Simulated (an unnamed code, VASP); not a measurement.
## MgO: VASP beside the unnamed code

```
Mg O
1.0
     0.00000    2.12415    2.12415
     2.12415    0.00000    2.12415
     2.12415    2.12415    0.00000
Mg O
1 1
Direct
  0.00000 0.00000 0.00000
  0.50000 0.50000 0.50000
```

Alike in both runs: task single point; functional LDA; k mesh 8 × 8 × 8; occupations gaussian, width 0.05 eV; no spin polarisation.

```csv
,VASP,unnamed code
version,VASP 6.6.1,unnamed code
potentials or method,"VASP PAW LDA potentials, release 64 (Mg_sv, O)","PAW, plane waves, scalar-relativistic"
plane-wave cutoff (eV),840,420
valence electrons in the cell,16,16
```

|  | VASP | unnamed code | unnamed code less VASP |
| --- | --- | --- | --- |
| pressure (GPa) | -9.2 | -9.6 | -0.42 |

LDA's correlation is that of Perdew and Zunger in VASP and of Perdew and Wang (1992) in the unnamed code.

How long it took:

|  | VASP | unnamed code |
| --- | --- | --- |
| wall time | not given | 0.42 s |
| run on | 1 core | 2 threads |
| processor | Intel Xeon Platinum 8259CL (Skylake/Cascade Lake) | Arm Neoverse V2 |
| launch command | `mpirun -np 1 vasp_std > vasp.out` | `dft run input.yaml --threads 2 --pin off --max-ram 5120MiB --backend cpu --events-out ev --progress --plain --runs-dir out` |

Each time is that of a single run on a host shared with other jobs, which can slow it. A time includes anything else that the run computed. The unnamed code was a development build. These times show the scale of the cost.
